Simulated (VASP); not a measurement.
# PtS2 in VASP: single point with PBEsol+D4

Aim: the single point of PtS2 with PBEsol+D4.

Program: VASP 6.6.1. These are calculated values, not measurements. Logs are shortened: lines on timing, memory, paths and dates and some standing lists are left out, and cuts for length are marked.

### Step 1. The cell of the first run

The cell holds a sheet with vacuum, 3 atoms: a = 3.517 Å, b = 3.517 Å, c = 28.720 Å, α = 90.00°, β = 90.00°, γ = 120.00°.

### Step 2. Single point, PBEsol+D4

Input file INCAR:

```
PREC     = Accurate       # precision mode
ENCUT    = 400            # plane-wave cutoff, eV
EDIFF    = 1E-6           # SCF threshold, eV
ISMEAR   = 0              # smearing method
SIGMA    = 0.03           # smearing width, eV
LREAL    = False          # projectors in reciprocal space
LASPH    = True           # aspherical terms in the spheres
NELM     = 120            # most SCF steps
ALGO     = Normal         # electronic algorithm
ISIF     = 2              # what is computed and relaxed
LWAVE    = False          # write WAVECAR
LCHARG   = False          # write CHGCAR
LDIPOL   = True         
IDIPOL   = 3            
DIPOL    = 0.5 0.5 0.287
GGA      = PS             # functional
IVDW     = 13             # dispersion correction
NBANDS   = 18             # bands
GGA_COMPAT= False        
NELMDL   = -8
```

Input file KPOINTS:

```
regular mesh
0
Gamma
  12 12 1
```

Input file POSCAR:

```
PtS2
1.0
    3.5173296129      0.0000000000      0.0000000000
   -1.7586648065      3.0460967983      0.0000000000
    0.0000000000      0.0000000000     28.7200000024
S Pt
2 1
Direct
    0.3333333333      0.6666666667      0.2438920145
    0.6666666667      0.3333333333      0.3292277627
    0.0000000000      0.0000000000      0.2865598886
```

Potentials or basis: VASP PAW PBE potentials, release 64 (S, Pt).

The run is started by

```bash
> cat potpaw_PBE.64/S/POTCAR potpaw_PBE.64/Pt/POTCAR > POTCAR
> mpirun -np 1 vasp_std > vasp.out
```

OUTCAR:

```text
PREC = Accurate
   ENCUT = 400
   EDIFF = 1E-6
   ISMEAR = 0
   LREAL = False
   LASPH = True
   NELM = 120
   ISIF = 2
   GGA = PS
   IVDW = 13
   NELMDL = -8

 ion  position               nearest neighbor table
   1  0.333  0.667  0.244-   3 2.37   3 2.37   3 2.37
   2  0.667  0.333  0.329-   3 2.37   3 2.37   3 2.37
   3  0.000  0.000  0.287-   2 2.37   1 2.37   2 2.37   1 2.37   2 2.37   1 2.37

  LATTYP: Found a hexagonal cell.
 ALAT       =     3.5173296129
 C/A-ratio  =     8.1652853622

  Lattice vectors:

 A1 = (   3.5173296129,   0.0000000000,   0.0000000000)
 A2 = (  -1.7586648065,   3.0460967983,   0.0000000000)
 A3 = (   0.0000000000,   0.0000000000,  28.7200000024)

Analysis of symmetry for initial positions (statically):
=====================================================================
 Subroutine PRICEL returns:
 Original cell was already a primitive cell.

 Routine SETGRP: Setting up the symmetry group for a
 hexagonal supercell.

 Subroutine GETGRP returns: Found 12 space group operations
 (whereof  6 operations were pure point group operations)
 out of a pool of 24 trial point group operations.

The static configuration has the point symmetry C_3v.
 The point group associated with its full space group is D_3d.

Analysis of symmetry for dynamics (positions and initial velocities):
=====================================================================
 Subroutine PRICEL returns:
 Original cell was already a primitive cell.

 Routine SETGRP: Setting up the symmetry group for a
 hexagonal supercell.

 Subroutine GETGRP returns: Found 12 space group operations
 (whereof  6 operations were pure point group operations)
 out of a pool of 24 trial point group operations.

The dynamic configuration has the point symmetry C_3v.
 The point group associated with its full space group is D_3d.

 Subroutine INISYM returns: Found 12 space group operations
 (whereof  6 operations are pure point group operations),
 and found     1 'primitive' translations

----------------------------------------------------------------------------------------

                                     Primitive cell

  volume of cell :     307.7097

  direct lattice vectors                    reciprocal lattice vectors
     3.517329613  0.000000000  0.000000000     0.284306593  0.164144488  0.000000000
    -1.758664806  3.046096798  0.000000000     0.000000000  0.328288976  0.000000000
     0.000000000  0.000000000 28.720000002     0.000000000  0.000000000  0.034818942

  length of vectors
     3.517329613  3.517329613 28.720000002     0.328288976  0.328288976  0.034818942

  position of ions in fractional coordinates (direct lattice)
     0.333333333  0.666666667  0.243892014
     0.666666667  0.333333333  0.329227763
     0.000000000  0.000000000  0.286559889

  ion indices of the primitive-cell ions
   primitive index   ion index
                 1           1
                 2           2
                 3           3

----------------------------------------------------------------------------------------

 KPOINTS: regular mesh

Automatic generation of k-mesh.
 Grid dimensions read from file:
 generate k-points for:   12   12    1

 Generating k-lattice:

  Cartesian coordinates                     Fractional coordinates (reciprocal lattice)
     0.023692216  0.013678707  0.000000000     0.083333333  0.000000000  0.000000000
     0.000000000  0.027357415  0.000000000     0.000000000  0.083333333  0.000000000
     0.000000000  0.000000000  0.034818942     0.000000000  0.000000000  1.000000000

  Length of vectors
     0.027357415  0.027357415  0.034818942

  Shift w.r.t. Gamma in fractional coordinates (k-lattice)
     0.000000000  0.000000000  0.000000000

 Subroutine IBZKPT returns following result:
 ===========================================

 Found     19 irreducible k-points:

 Following reciprocal coordinates:
            Coordinates               Weight
  0.000000  0.000000  0.000000      1.000000
  0.083333 -0.000000  0.000000      6.000000
  0.166667  0.000000  0.000000      6.000000
  0.250000 -0.000000  0.000000      6.000000
  0.333333  0.000000  0.000000      6.000000
  0.416667 -0.000000  0.000000      6.000000
[... 11 lines left out ...]
  0.333333  0.250000  0.000000     12.000000
  0.333333  0.333333  0.000000      2.000000
   k-points           NKPTS =     19   k-points in BZ     NKDIM =     19   number of bands    NBANDS=     18
   number of dos      NEDOS =    301   number of ions     NIONS =      3
   total plane-waves  NPLWV = 110592
   dimension x,y,z NGX =    24 NGY =   24 NGZ =  192
   dimension x,y,z NGXF=    48 NGYF=   48 NGZF=  384
   ions per type =               2   1
   NGX,Y,Z   is equivalent  to a cutoff of  11.34, 11.34, 11.11 a.u.
   NGXF,Y,Z  is equivalent  to a cutoff of  22.69, 22.69, 22.23 a.u.
 SYSTEM =  unknown system
   PREC   = accura    normal or accurate (medium, high low for compatibility)
   ISTART =      0    job   : 0-new  1-cont  2-samecut
   ICHARG =      2    charge: 1-file 2-atom 10-const
   ISPIN  =      1    spin polarized calculation?
   LNONCOLLINEAR =      F non collinear calculations
   LSORBIT =      F    spin-orbit coupling
   LASPH  =      T    aspherical Exc in radial PAW
   ENCUT  =  400.0 eV  29.40 Ry    5.42 a.u.   5.74  5.74 46.84*2*pi/ulx,y,z
   NELM   =    120;   NELMIN=  2; NELMDL= -8     # of ELM steps
   EDIFF  = 0.1E-05   stopping-criterion for ELM
   LREAL  =      F    real-space projection
   EDIFFG = 0.1E-04   stopping-criterion for IOM
   NSW    =      0    number of steps for IOM
   IBRION =     -1    ionic relax: 0-MD 1-quasi-New 2-CG
   NFREE  =      0    steps in history (QN), initial steepest desc. (CG)
   ISIF   =      2    stress and relaxation
   ISYM   =      2    0-nonsym 1-usesym 2-fastsym
   POTIM  = 0.5000    time-step for ionic-motion
   TEBEG  =    0.0;   TEEND  =   0.0 temperature during run
   PSTRESS=    0.0 pullay stress
   NELECT =      22.0000    total number of electrons
   NUPDOWN=      -1.0000    fix difference up-down
   EMIN   =  10.00;   EMAX   =-10.00  energy-range for DOS
   EFERMI =   0.00;   METHOD = LEGACY
   ISMEAR =     0;   SIGMA  =   0.03  broadening in eV -4-tet -1-fermi 0-gaus
   EFERMI_NEDOS =   21; number of points for ismear=-14 and -15
   IALGO  =     38    algorithm
   IMIX   =      4    mixing-type and parameters
     AMIX     =   0.40;   BMIX     =  1.00
     AMIX_MAG =   1.60;   BMIX_MAG =  1.00
  volume/ion in A,a.u.               =     102.57       692.18
  Fermi-wavevector in a.u.,A,eV,Ry     =   0.679467  1.284007  6.281484  0.461676
  Thomas-Fermi vector in A             =   1.757674
   LORBIT       =      0    0 simple, 1 ext, 2 COOP (PROOUT), +10 PAW based schemes
   GGA     = PS    functional components
   LHFCALC =     F    Hartree Fock is set to
   AEXX    =    0.0000 exact exchange contribution
   IVDW    =    13    specifies the selected vdW correction
   LEPSILON=     F    determine dielectric tensor
   LRPA    =     F    only Hartree local field effects (RPA)
 non-spin polarized calculation
 Gauss-broadening in eV      SIGMA  =   0.03
  energy-cutoff  :      400.00
  volume of cell :      307.71
 maximum number of plane-waves:      5632
 NGX is ok and might be reduce to    24

 dipolmoment           0.000000      0.000000     -0.000000 electrons x Angstroem

 number of electron      21.9999997 magnetization

 dipolmoment           0.000000      0.000000      0.000000 electrons x Angstroem

 Free energy of the ion-electron system (eV)
  ---------------------------------------------------
  ext. energy  EPLUGINS =         0.00000000
  ---------------------------------------------------
  free energy    TOTEN  =       -16.93737433 eV

  energy without entropy =      -16.93737433  energy(sigma->0) =      -16.93737433

 E-fermi :  -4.0314     XC(G=0):  -2.3552

 val. band max:       -4.1720346797   @ k =   0.1667   0.1667   0.0000
 cond. band min:      -2.3477781346   @ k =   0.2500  -0.0000   0.0000
 fundamental gap:      1.8242565452
 Fermi energy:        -4.0313535318

 k-point     1 :       0.0000    0.0000    0.0000
  band No.  band energies     occupation
      1     -18.4331      2.00000
      2     -16.0546      2.00000
      3      -9.9580      2.00000
      4      -9.9580      2.00000
      5      -9.6182      2.00000
      6      -7.1934      2.00000
[... 10 lines left out ...]
     17       2.1770      0.00000
     18       2.6113      0.00000

 k-point     2 :       0.0833   -0.0000    0.0000
  band No.  band energies     occupation
      1     -18.3410      2.00000
      2     -16.0765      2.00000
      3      -9.9511      2.00000
      4      -9.9009      2.00000
      5      -9.5351      2.00000
      6      -7.3316      2.00000
[... 10 lines left out ...]
     17       2.3138      0.00000
     18       2.7466      0.00000

 k-point     3 :       0.1667    0.0000    0.0000
  band No.  band energies     occupation
      1     -18.0756      2.00000
      2     -16.1367      2.00000
      3      -9.9120      2.00000
      4      -9.7483      2.00000
      5      -9.2983      2.00000
      6      -7.7832      2.00000
[... 10 lines left out ...]
     17       2.7502      0.00000
     18       2.9727      0.00000

 k-point     4 :       0.2500   -0.0000    0.0000
  band No.  band energies     occupation
      1     -17.6737      2.00000
      2     -16.2180      2.00000
      3      -9.8407      2.00000
      4      -9.5606      2.00000
      5      -9.0103      2.00000
      6      -8.4049      2.00000
[... 270 lines left out ...]
      4      -9.5370      2.00000
      5      -8.9132      2.00000
      6      -8.0493      2.00000
[... 10 lines left out ...]
     17       5.2154      0.00000
     18       5.2230      0.00000

 k-point    18 :       0.3333    0.2500    0.0000
  band No.  band energies     occupation
      1     -16.4668      2.00000
      2     -16.3679      2.00000
      3     -10.1125      2.00000
      4      -9.5562      2.00000
      5      -9.0549      2.00000
      6      -7.8412      2.00000
[... 10 lines left out ...]
     17       5.2795      0.00000
     18       5.7208      0.00000

 k-point    19 :       0.3333    0.3333    0.0000
  band No.  band energies     occupation
      1     -16.3798      2.00000
      2     -16.3798      2.00000
      3      -9.7536      2.00000
      4      -9.5775      2.00000
      5      -9.5775      2.00000
      6      -7.7421      2.00000
[... 10 lines left out ...]
     17       5.2938      0.00000
     18       5.4023      0.00000

------------------------ aborting loop because EDIFF is reached ----------------------------------------

 vacuum level on the upper side and lower side of the slab       (xc-potential included)        -0.036        -0.036

  DFT-D4 for vdW energy calculation

  Edisp (eV):   -0.45206

  FORCE on cell =-STRESS in cart. coord.  units (eV):
  Direction    XX          YY          ZZ          XY          YZ          ZX
  --------------------------------------------------------------------------------------
  -------------------------------------------------------------------------------------
  Total      -0.14103    -0.14103    -0.09442     0.00000     0.00000    -0.00000
  in kB      -0.73433    -0.73433    -0.49161     0.00000     0.00000    -0.00000
  external pressure =       -0.65 kB  Pullay stress =        0.00 kB

 VOLUME and BASIS-vectors are now :
 -----------------------------------------------------------------------------
  energy-cutoff  :      400.00
  volume of cell :      307.71
      direct lattice vectors                 reciprocal lattice vectors
     3.517329613  0.000000000  0.000000000     0.284306593  0.164144488  0.000000000
    -1.758664806  3.046096798  0.000000000     0.000000000  0.328288976  0.000000000
     0.000000000  0.000000000 28.720000002     0.000000000  0.000000000  0.034818942

 POSITION                                       TOTAL-FORCE (eV/Angst)
 -----------------------------------------------------------------------------------
     -0.00000      2.03073      7.00458        -0.000000      0.000000      0.024657
      1.75866      1.01537      9.45542         0.000000      0.000000     -0.024657
      0.00000      0.00000      8.23000         0.000000      0.000000     -0.000000
 -----------------------------------------------------------------------------------
    total drift:                               -0.000000      0.000000      0.000020

  FREE ENERGIE OF THE ION-ELECTRON SYSTEM (eV)
  ---------------------------------------------------
  free  energy   TOTEN  =       -17.3894333692 eV

  energy  without entropy=      -17.3894333692  energy(sigma->0) =      -17.38943337

 vacuum level on the upper side and lower side of the slab         2.162         2.162
```

It took 2.5 min on 1 thread of Intel Xeon 8481C, shared host; peak memory 0.34 GiB.

Results:

```yaml
Free_energy: -17.3894 eV
Largest_force: 0.025 eV/Å
Band_gap_on_the_k_mesh: 1.82 eV (least direct gap 1.98 eV)
Dispersion_energy_per_atom: -0.151 eV
```

Forces in eV/Å, atoms in the order of the input:
```
S    0.000  0.000  0.025
S    0.000  0.000 -0.025
Pt   0.000  0.000  0.000
```

Caveat: the PAW data sets were made with another functional, which shifts forces and pressure a little; spin-orbit coupling is left out, which moves the levels of the heavy elements.
